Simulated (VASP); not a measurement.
The system is Au.

```
Au
1.0
     0.00000    2.07619    2.07619
     2.07619    0.00000    2.07619
     2.07619    2.07619    0.00000
Au
1
Direct
  0.00000 0.00000 0.00000
```

* Program: VASP 6.6.1
* Task: relaxation of cell and atoms
* Functional: r2SCAN
* Dispersion: D3(BJ)
* Potentials or basis: VASP PAW PBE potentials, release 64 (Au)
* Cutoff: 550 eV
* k mesh: 7 × 7 × 7
* Occupations: fermi-dirac, width 0.0994 eV
* Spin: no spin polarisation

At the start: pressure -5.8 GPa; volume 17.90 Å³/atom.

Where does the relaxation end?

Over 3 steps the energy falls by 12.9 meV/atom and the volume is 17.23 Å³/atom (-3.7 %); space group Fm-3m (No. 225, to 0.1 Å) before and after.

The path:
```tsv
step	energy change (eV)	largest force (eV/Å)	pressure (GPa)	volume (Å³)
1	0.0000	0.0000	-5.83	17.90
2	0.0190	0.0000	11.42	16.26
3	-0.0129	0.0000	-0.08	17.23
```

Final structure:
```
Au
1.0
     0.00000    2.05001    2.05001
     2.05001    0.00000    2.05001
     2.05001    2.05001    0.00000
Au
1
Direct
  0.00000 0.00000 0.00000
```

Caveat: the k points lie up to 0.38 Å⁻¹ apart in the final cell, too coarse for converged energies and pressures of a metal; the PAW data sets were made with another functional, which shifts forces and pressure a little.

Timing: the r2SCAN+D3(BJ) cell relaxation behind this took 60 s of wall time on one MPI rank of Intel Xeon 8481C. Command: `mpirun -np 1 vasp_std > vasp.out`. The host was shared with other jobs.
